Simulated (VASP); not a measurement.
A run of VASP 6.6.1 is set up as follows.

INCAR

```
SYSTEM = Al4N3
PREC     = Accurate       ! precision mode
ENCUT    = 520            ! plane-wave cutoff, eV
EDIFF    = 1E-6           ! SCF threshold, eV
ISMEAR   = 0              ! smearing method
SIGMA    = 0.1            ! smearing width, eV
LREAL    = .False.        ! projectors in reciprocal space
LASPH    = .True.         ! aspherical terms in the spheres
NELM     = 200            ! most SCF steps
ALGO     = Normal         ! electronic algorithm
ISIF     = 2              ! what is computed and relaxed
LWAVE    = .False.        ! write WAVECAR
LCHARG   = .False.        ! write CHGCAR
ISPIN    = 2              ! spin polarisation
MAGMOM   = 0 0 0 0 1 1 1  ! initial moments
LORBIT   = 11             ! projections on sites
LDIPOL   = .True.       
IDIPOL   = 3            
DIPOL    = 0.5 0.5 0.293
GGA      = PE             ! functional
NBANDS   = 26             ! bands
GGA_COMPAT= .False.      
NELMDL   = -8
```

File KPOINTS:

```
Automatic mesh
0
Gamma
  4 4 1
  0 0 0
```

The input POSCAR:

```
Al4N3
1.0
    2.4578275870     -2.4578275870      0.0000000000
    2.4578275870      2.4578275870      0.0000000000
    0.0000000000      0.0000000000     33.5833751200
Al N
4 3
Direct
    0.7500000000      0.2500000000      0.2596709279
    0.2500000000      0.7500000000      0.2078830062
    0.2500000000      0.2500000000      0.3177073918
    0.7500000000      0.7500000000      0.3177073918
    0.7500000000      0.2500000000      0.2051342795
    0.2500000000      0.2500000000      0.3724362134
    0.7500000000      0.7500000000      0.3724362134
```

Potentials or basis: VASP PAW PBE potentials, release 64 (Al, N).

The run is started by

```console
$ cat potpaw_PBE.64/Al/POTCAR potpaw_PBE.64/N/POTCAR > POTCAR
$ mpirun -np 1 vasp_std > vasp.out
```

Task: Estimate the net moment.

Result: 0.01 μB per cell.

Task: Predict the largest force.

Result: 0.024 eV/Å.

Forces in eV/Å, atoms in the order of the input:
```
Al   0.000  0.000  0.012
Al   0.000  0.000 -0.004
Al   0.000  0.000 -0.024
Al   0.000  0.000 -0.024
N    0.000  0.000 -0.005
N    0.000  0.000  0.023
N    0.000  0.000  0.023
```

Caveat: the k points lie up to 0.45 Å⁻¹ apart.

Run time: the PBE single point behind this (7 atoms in its input) took 8.9 min on one MPI rank of Intel Xeon 6975P-C (Granite Rapids). The host was shared with other jobs.
